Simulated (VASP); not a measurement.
# Zn (P6_3/mmc) in VASP: a series of runs

The runs below take Zn through single point, relaxation of cell and atoms, with PBE.

All numbers are computed with VASP 6.6.1; they aren't measurements. Logs are shortened: lines on timing, memory, paths and dates and some standing lists are left out, and cuts for length are marked.

**1. The cell of the first run**

Symmetry: P6_3/mmc, No. 194, hexagonal system. The conventional cell has a = 2.656 Å, b = 2.656 Å, c = 4.969 Å, α = 90.00°, β = 90.00°, γ = 120.00°. Zn (site symmetry -6m2) has 12 Zn at 2.66 to 2.92 Å within 3.5 Å.

**2. Single point, PBE**

Contents of INCAR:

```
SYSTEM = Zn
PREC = Accurate
ENCUT = 520
EDIFF = 1E-6
ISMEAR = -1
SIGMA = 0.1
LREAL = .FALSE.
LASPH = .TRUE.
NELM = 80
ALGO = Normal
ISIF = 2
LWAVE = .FALSE.
LCHARG = .TRUE.
GGA = PE
LELF = .TRUE.
LVHAR = .TRUE.
NBANDS = 19
```

Contents of KPOINTS:

```
regular mesh
0
G
  19 19 10
  0 0 0
```

Contents of POSCAR:

```
Zn
1.0
    2.6560786035      0.0000000000      0.0000000000
   -1.3280393018      2.3002315451      0.0000000000
    0.0000000000      0.0000000000      4.9689549684
Zn
2
Direct
    0.3333333333      0.6666666667      0.2500000000
    0.6666666667      0.3333333333      0.7500000000
```

Potentials or basis: VASP PAW PBE potentials, release 64 (Zn).

Launch:

```sh
> cat potpaw_PBE.64/Zn/POTCAR > POTCAR
> mpirun -np 1 vasp_std > vasp.out
```

OUTCAR:

```text
SYSTEM = Zn
   PREC = Accurate
   ENCUT = 520
   EDIFF = 1E-6
   ISMEAR = -1
   LREAL = .FALSE.
   LASPH = .TRUE.
   NELM = 80
   ISIF = 2
   GGA = PE

 ion  position               nearest neighbor table
   1  0.333  0.667  0.250-   2 2.92   2 2.92   2 2.92   2 2.92   2 2.92   2 2.92
   2  0.667  0.333  0.750-   1 2.92   1 2.92   1 2.92   1 2.92   1 2.92   1 2.92

  LATTYP: Found a hexagonal cell.
 ALAT       =     2.6560786035
 C/A-ratio  =     1.8707861137

  Lattice vectors:

 A1 = (   2.6560786035,   0.0000000000,   0.0000000000)
 A2 = (  -1.3280393018,   2.3002315451,   0.0000000000)
 A3 = (   0.0000000000,   0.0000000000,   4.9689549684)

Analysis of symmetry for initial positions (statically):
=====================================================================
 Subroutine PRICEL returns:
 Original cell was already a primitive cell.

 Routine SETGRP: Setting up the symmetry group for a
 hexagonal supercell.

 Subroutine GETGRP returns: Found 24 space group operations
 (whereof 12 operations were pure point group operations)
 out of a pool of 24 trial point group operations.

The static configuration has the point symmetry D_3d.
 The point group associated with its full space group is D_6h.

Analysis of symmetry for dynamics (positions and initial velocities):
=====================================================================
 Subroutine PRICEL returns:
 Original cell was already a primitive cell.

 Routine SETGRP: Setting up the symmetry group for a
 hexagonal supercell.

 Subroutine GETGRP returns: Found 24 space group operations
 (whereof 12 operations were pure point group operations)
 out of a pool of 24 trial point group operations.

The dynamic configuration has the point symmetry D_3d.
 The point group associated with its full space group is D_6h.

 Subroutine INISYM returns: Found 24 space group operations
 (whereof 12 operations are pure point group operations),
 and found     1 'primitive' translations

----------------------------------------------------------------------------------------

                                     Primitive cell

  volume of cell :      30.3583

  direct lattice vectors                    reciprocal lattice vectors
     2.656078604  0.000000000  0.000000000     0.376494882  0.217369421  0.000000000
    -1.328039302  2.300231545  0.000000000     0.000000000  0.434738843  0.000000000
     0.000000000  0.000000000  4.968954968     0.000000000  0.000000000  0.201249560

  length of vectors
     2.656078604  2.656078604  4.968954968     0.434738843  0.434738843  0.201249560

  position of ions in fractional coordinates (direct lattice)
     0.333333333  0.666666667  0.250000000
     0.666666667  0.333333333  0.750000000

  ion indices of the primitive-cell ions
   primitive index   ion index
                 1           1
                 2           2

----------------------------------------------------------------------------------------

 KPOINTS: regular mesh

Automatic generation of k-mesh.
 Grid dimensions read from file:
 generate k-points for:   19   19   10

 Generating k-lattice:

  Cartesian coordinates                     Fractional coordinates (reciprocal lattice)
     0.019815520  0.011440496  0.000000000     0.052631579 -0.000000000  0.000000000
     0.000000000  0.022880992  0.000000000     0.000000000  0.052631579  0.000000000
     0.000000000  0.000000000  0.020124956     0.000000000  0.000000000  0.100000000

  Length of vectors
     0.022880992  0.022880992  0.020124956

  Shift w.r.t. Gamma in fractional coordinates (k-lattice)
     0.000000000  0.000000000  0.000000000

 Subroutine IBZKPT returns following result:
 ===========================================

 Found    240 irreducible k-points:

 Following reciprocal coordinates:
            Coordinates               Weight
  0.000000  0.000000  0.000000      1.000000
  0.052632  0.000000  0.000000      6.000000
  0.105263  0.000000  0.000000      6.000000
  0.157895 -0.000000  0.000000      6.000000
  0.210526 -0.000000  0.000000      6.000000
  0.263158  0.000000  0.000000      6.000000
[... 16 lines left out ...]
  0.263158  0.105263  0.000000     12.000000
  0.315789  0.105263  0.000000     12.000000
 [... further k-points ...]
   k-points           NKPTS =    240   k-points in BZ     NKDIM =    240   number of bands    NBANDS=     19
   number of dos      NEDOS =    301   number of ions     NIONS =      2
   total plane-waves  NPLWV =  16000
   dimension x,y,z NGX =    20 NGY =   20 NGZ =   40
   dimension x,y,z NGXF=    40 NGYF=   40 NGZF=   80
   ions per type =               2
   NGX,Y,Z   is equivalent  to a cutoff of  12.52, 12.52, 13.38 a.u.
   NGXF,Y,Z  is equivalent  to a cutoff of  25.04, 25.04, 26.77 a.u.
 SYSTEM =  Zn
   PREC   = accura    normal or accurate (medium, high low for compatibility)
   ISTART =      0    job   : 0-new  1-cont  2-samecut
   ICHARG =      2    charge: 1-file 2-atom 10-const
   ISPIN  =      1    spin polarized calculation?
   LNONCOLLINEAR =      F non collinear calculations
   LSORBIT =      F    spin-orbit coupling
   LASPH  =      T    aspherical Exc in radial PAW
   ENCUT  =  520.0 eV  38.22 Ry    6.18 a.u.   4.94  4.94  9.24*2*pi/ulx,y,z
   NELM   =     80;   NELMIN=  2; NELMDL= -5     # of ELM steps
   EDIFF  = 0.1E-05   stopping-criterion for ELM
   LREAL  =      F    real-space projection
   EDIFFG = 0.1E-04   stopping-criterion for IOM
   NSW    =      0    number of steps for IOM
   IBRION =     -1    ionic relax: 0-MD 1-quasi-New 2-CG
   NFREE  =      0    steps in history (QN), initial steepest desc. (CG)
   ISIF   =      2    stress and relaxation
   ISYM   =      2    0-nonsym 1-usesym 2-fastsym
   POTIM  = 0.5000    time-step for ionic-motion
   TEBEG  =    0.0;   TEEND  =   0.0 temperature during run
   PSTRESS=    0.0 pullay stress
   NELECT =      24.0000    total number of electrons
   NUPDOWN=      -1.0000    fix difference up-down
   EMIN   =  10.00;   EMAX   =-10.00  energy-range for DOS
   EFERMI =   0.00;   METHOD = LEGACY
   ISMEAR =    -1;   SIGMA  =   0.10  broadening in eV -4-tet -1-fermi 0-gaus
   EFERMI_NEDOS =   21; number of points for ismear=-14 and -15
   IALGO  =     38    algorithm
   IMIX   =      4    mixing-type and parameters
     AMIX     =   0.40;   BMIX     =  1.00
     AMIX_MAG =   1.60;   BMIX_MAG =  1.00
  volume/ion in A,a.u.               =      15.18       102.43
  Fermi-wavevector in a.u.,A,eV,Ry     =   1.513745  2.860563 31.176717  2.291424
  Thomas-Fermi vector in A             =   2.623495
   LORBIT       =      0    0 simple, 1 ext, 2 COOP (PROOUT), +10 PAW based schemes
   GGA     = PE    functional components
   LHFCALC =     F    Hartree Fock is set to
   AEXX    =    0.0000 exact exchange contribution
   IVDW    =     0    specifies the selected vdW correction
   LEPSILON=     F    determine dielectric tensor
   LRPA    =     F    only Hartree local field effects (RPA)
 non-spin polarized calculation
  energy-cutoff  :      520.00
  volume of cell :       30.36
 maximum number of plane-waves:       843
 NGX is ok and might be reduce to    20

 number of electron      24.0000020 magnetization

 Free energy of the ion-electron system (eV)
  ---------------------------------------------------
  ext. energy  EPLUGINS =         0.00000000
  ---------------------------------------------------
  free energy    TOTEN  =        -2.22281247 eV

  energy without entropy =       -2.20881700  energy(sigma->0) =       -2.21581473

 E-fermi :   3.1155     XC(G=0): -11.5605

 val. band max:        3.1114626446   @ k =   0.3684   0.2632   0.4000
 cond. band min:       3.1208416062   @ k =   0.3158   0.0000   0.0000
 fundamental gap:      0.0093789616
 Fermi energy:         3.1154739941

 k-point     1 :       0.0000    0.0000    0.0000
  band No.  band energies     occupation
      1      -7.2935      2.00000
      2      -5.5086      2.00000
      3      -4.8082      2.00000
      4      -4.5668      2.00000
      5      -4.5668      2.00000
      6      -4.5185      2.00000
[... 11 lines left out ...]
     18      22.3682      0.00000
     19      22.3701      0.00000

 k-point     2 :       0.0526    0.0000    0.0000
  band No.  band energies     occupation
      1      -7.2105      2.00000
      2      -5.4717      2.00000
      3      -4.7991      2.00000
      4      -4.5755      2.00000
      5      -4.5471      2.00000
      6      -4.5278      2.00000
[... 11 lines left out ...]
     18      21.4847      0.00000
     19      23.1657      0.00000

 k-point     3 :       0.1053    0.0000    0.0000
  band No.  band energies     occupation
      1      -6.9645      2.00000
      2      -5.3699      2.00000
      3      -4.7771      2.00000
      4      -4.5962      2.00000
      5      -4.5483      2.00000
      6      -4.4899      2.00000
[... 11 lines left out ...]
     18      20.8045      0.00000
     19      22.4593      0.00000

 k-point     4 :       0.1579   -0.0000    0.0000
  band No.  band energies     occupation
      1      -6.5665      2.00000
      2      -5.2333      2.00000
      3      -4.7568      2.00000
      4      -4.6225      2.00000
      5      -4.5415      2.00000
      6      -4.4001      2.00000
[... 11 lines left out ...]
     18      19.6799      0.00000
     19      20.8060      0.00000

 k-point     5 :       0.2105   -0.0000    0.0000
  band No.  band energies     occupation
      1      -6.0520      2.00000
      2      -5.1242      2.00000
      3      -4.7263      2.00000
      4      -4.6405      2.00000
      5      -4.5665      2.00000
      6      -4.4534      2.00000
[... 11 lines left out ...]
     18      19.0455      0.00000
     19      19.0881      0.00000
[... 334 lines left out ...]
      2      -5.0345      2.00000
      3      -4.7788      2.00000
      4      -4.6475      2.00000
      5      -4.6027      2.00000
      6      -4.5434      2.00000
[... 11 lines left out ...]
     18      18.7365      0.00000
     19      19.2647      0.00000

 k-point    22 :       0.2105    0.1053    0.0000
  band No.  band energies     occupation
      1      -5.3435      2.00000
      2      -5.0105      2.00000
      3      -4.7406      2.00000
      4      -4.7087      2.00000
      5      -4.6384      2.00000
      6      -4.4544      2.00000
[... 11 lines left out ...]
     18      17.9629      0.00000
     19      18.8682      0.00000

 k-point    23 :       0.2632    0.1053    0.0000
  band No.  band energies     occupation
      1      -5.1317      2.00000
      2      -5.0497      2.00000
      3      -4.8554      2.00000
      4      -4.5791      2.00000
      5      -4.5122      2.00000
      6      -4.5020      2.00000
[... 11 lines left out ...]
     18      17.3055      0.00000
     19      18.4846      0.00000

 k-point    24 :       0.3158    0.1053    0.0000
  band No.  band energies     occupation
      1      -5.1493      2.00000
      2      -5.0749      2.00000
      3      -4.9422      2.00000
      4      -4.5391      2.00000
      5      -4.4976      2.00000
      6      -4.3863      2.00000
[... 11 lines left out ...]
     18      16.7891      0.00000
     19      18.0908      0.00000

 [... further k-points ...]

------------------------ aborting loop because EDIFF is reached ----------------------------------------

  FORCE on cell =-STRESS in cart. coord.  units (eV):
  Direction    XX          YY          ZZ          XY          YZ          ZX
  --------------------------------------------------------------------------------------
  -------------------------------------------------------------------------------------
  Total        0.0754619      0.0754619      0.0431787     -0.0000000      0.0000000      0.0000000
  in kB        3.9825435      3.9825435      2.2787812     -0.0000000      0.0000000      0.0000000
  external PRESSURE =       3.4146228 kB  Pullay stress =       0.0000000 kB

 VOLUME and BASIS-vectors are now :
 -----------------------------------------------------------------------------
  energy-cutoff  :      520.00
  volume of cell :       30.36
      direct lattice vectors                 reciprocal lattice vectors
     2.656078604  0.000000000  0.000000000     0.376494882  0.217369421  0.000000000
    -1.328039302  2.300231545  0.000000000     0.000000000  0.434738843  0.000000000
     0.000000000  0.000000000  4.968954968     0.000000000  0.000000000  0.201249560

 POSITION                                       TOTAL-FORCE (eV/Angst)
 -----------------------------------------------------------------------------------
     -0.00000      1.53349      1.24224        -0.000000      0.000000      0.000000
      1.32804      0.76674      3.72672         0.000000      0.000000      0.000000
 -----------------------------------------------------------------------------------
    total drift:                                0.000000     -0.000000      0.000000

  FREE ENERGIE OF THE ION-ELECTRON SYSTEM (eV)
  ---------------------------------------------------
  free  energy   TOTEN  =        -2.2228124691 eV

  energy  without entropy=       -2.2088169989  energy(sigma->0) =       -2.21581473
```

Run time: 2.1 min. Hardware: 1 thread of AMD EPYC 7R43 (Zen 3), shared host; peak memory 0.19 GiB.

What came out:

```
Free energy            : -2.2228 eV
Pressure               : 0.3 GPa
Band gap on the k mesh : zero (bands 12 and 13 overlap by 4.77 eV)
```

Levels at points of the mesh, in eV from the Fermi level:
| k point | band 9 | band 10 | band 11 | band 12 | band 13 | band 14 | band 15 | band 16 |
| --- | --- | --- | --- | --- | --- | --- | --- | --- |
| (0.00, 0.00, 0.00) | -7.30 | -7.09 | -7.09 | -3.67 | -3.12 | 13.39 | 17.07 | 17.62 |
| (0.00, 0.00, 0.50) | -7.18 | -7.18 | -7.18 | -7.18 | 4.46 | 4.46 | 18.90 | 18.90 |

**3. Relaxation of cell and atoms, PBE**

This run uses another cell than the first one, of 15.36 Å³/atom.

Contents of INCAR:

```
PREC = Accurate ; ENCUT = 600
EDIFF = 1E-6 ; ISMEAR = -1
SIGMA = 0.1 ; LREAL = F
LASPH = T ; NELM = 100
ALGO = Normal ; ISIF = 3
LWAVE = F ; LCHARG = F
GGA = PE ; IBRION = 2
NSW = 80 ; EDIFFG = -0.01
```

Contents of KPOINTS:

```
regular mesh
0
Gamma
  19 19 10
```

Contents of POSCAR:

```
Zn
1.0
    2.7900000000      0.0000000000      0.0000000000
   -1.3950000000      2.4162108766      0.0000000000
    0.0000000000      0.0000000000      4.5560700000
Zn
2
Direct
    0.3333333333      0.6666666667      0.2500000000
    0.6666666667      0.3333333333      0.7500000000
```

Potentials or basis: VASP PAW PBE potentials, release 64 (Zn).

Launch:

```sh
> cat potpaw_PBE.64/Zn/POTCAR > POTCAR
> mpirun -np 1 vasp_std > vasp.out
```

Wall time 37 min (1 thread of AMD EPYC 7R43 (Zen 3), shared host); peak memory 0.22 GiB.

Results (log left out):

```
Free energy                           : -2.2226 eV
Relaxed volume                        : 15.23 Å³/atom
Relaxed cell                          : a = 2.657 Å, b = 2.657 Å, c = 4.982 Å, α = 90.00°, β = 90.00°, γ = 120.00°
Space group after relaxing (to 0.1 Å) : P6_3/mmc (No. 194)
Energy gained by relaxing             : 16.4 meV/atom
Ionic steps                           : 20
Pressure after relaxing               : 0.0 GPa
Band gap on the k mesh                : zero (bands 12 and 13 overlap by 4.78 eV)
```

Stress tensor (GPa, compression positive):
```
 0.08  0.00  0.00
 0.00  0.08  0.00
 0.00  0.00 -0.03
```

The path:
| step | energy change (eV) | largest force (eV/Å) | pressure (GPa) | volume (Å³) |
| --- | --- | --- | --- | --- |
| 1 | 0.0000 | 0.0000 | -1.50 | 30.71 |
| 2 | -0.0053 | 0.0000 | 0.20 | 30.08 |
| 3 | -0.0056 | 0.0000 | 0.02 | 30.01 |
| 4 | -0.0059 | 0.0000 | 0.47 | 29.86 |
| 5 | -0.0095 | 0.0000 | 0.54 | 29.83 |
| 6 | -0.0203 | 0.0000 | 1.07 | 29.70 |
| 7 | -0.0215 | 0.0000 | 3.27 | 29.35 |
| 8 | -0.0263 | 0.0000 | 1.68 | 29.55 |
| 9 | -0.0262 | 0.0000 | 2.35 | 29.46 |
| 10 | -0.0278 | 0.0000 | 2.01 | 29.60 |
| 11 | -0.0293 | 0.0000 | 1.65 | 29.83 |
| 12 | -0.0293 | 0.0000 | 1.01 | 30.27 |
| 13 | -0.0298 | 0.0000 | 1.69 | 30.01 |
| 14 | -0.0297 | 0.0000 | 1.22 | 30.16 |
| 15 | -0.0298 | 0.0000 | 1.32 | 30.07 |
| 16 | -0.0313 | 0.0000 | 1.04 | 30.19 |
| 17 | -0.0328 | 0.0000 | 0.04 | 30.44 |
| 18 | -0.0329 | 0.0000 | -0.09 | 30.47 |
| 19 | -0.0329 | 0.0000 | 0.07 | 30.47 |
| 20 | -0.0329 | 0.0000 | 0.04 | 30.47 |

Final structure:
```xyz
2
Lattice="2.6573 0.0000 0.0000 -1.3286 2.3013 0.0000 0.0000 0.0000 4.9824" Properties=species:S:1:pos:R:3 pbc="T T T"
Zn    0.0000    1.5342    1.2456
Zn    1.3286    0.7671    3.7368
```

Levels at points of the mesh, in eV from the Fermi level:
```
           k point  band 8  band 9  band 10  band 11  band 12  band 13  band 14  band 15  band 16
(0.00, 0.00, 0.00)   -7.28   -7.28    -7.09    -7.09    -3.65    -3.14    13.29    16.98    17.63
(0.00, 0.00, 0.50)   -7.61   -7.17    -7.17    -7.17    -7.17     4.41     4.41    18.89    18.89
```

The gap in the log of VASP goes by the Fermi energy; the results here count the filled bands.